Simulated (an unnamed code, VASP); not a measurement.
## CdI: VASP beside the unnamed code

```
CELL_PARAMETERS angstrom
-2.58918 2.58918 3.66767
2.58918 -2.58918 3.66767
2.58918 2.58918 -3.66767
ATOMIC_POSITIONS crystal
Cd 0.25000 0.75000 0.50000
I 0.00000 0.00000 0.00000
```

Alike in both runs: functional PBE; k mesh 12 × 12 × 12; occupations gaussian, width 0.1 eV; no spin polarisation.

The unnamed code relaxed the structure, and its values are those at the end. VASP's run is a single point on that final structure, the one shown.

|  | VASP | unnamed code |
| --- | --- | --- |
| version | VASP 6.6.1 | unnamed code |
| potentials or method | VASP PAW PBE potentials, release 64 (Cd, I), cutoff 520 eV | scalar-relativistic, plane waves, PAW |
| valence electrons in the cell | 19 | 37 |

```tsv
	VASP	unnamed code	unnamed code less VASP
gap on the k mesh at the Fermi level (eV)	none	none	-
pressure (GPa)	0.0	0.0	-0.04
```

A gap of «none» marks a metal or a gap that the smearing closes. VASP's potentials hold 19 valence electrons a cell and the unnamed code's 37, so a difference there can come from the potentials and not from the codes.

Spin-orbit coupling is off throughout.

Run times:

- unnamed code: 124 s of wall time on 1 thread (processor not recorded), started by `dft run input.yaml --threads 1 --pin off --max-ram 1331MiB --backend cpu --events-out ev --progress --plain --runs-dir out`.

Each time is that of a single run on a host shared with other jobs, which can slow it. The unnamed code's time covers its whole relaxation, of 4 steps. The unnamed code was a development build.
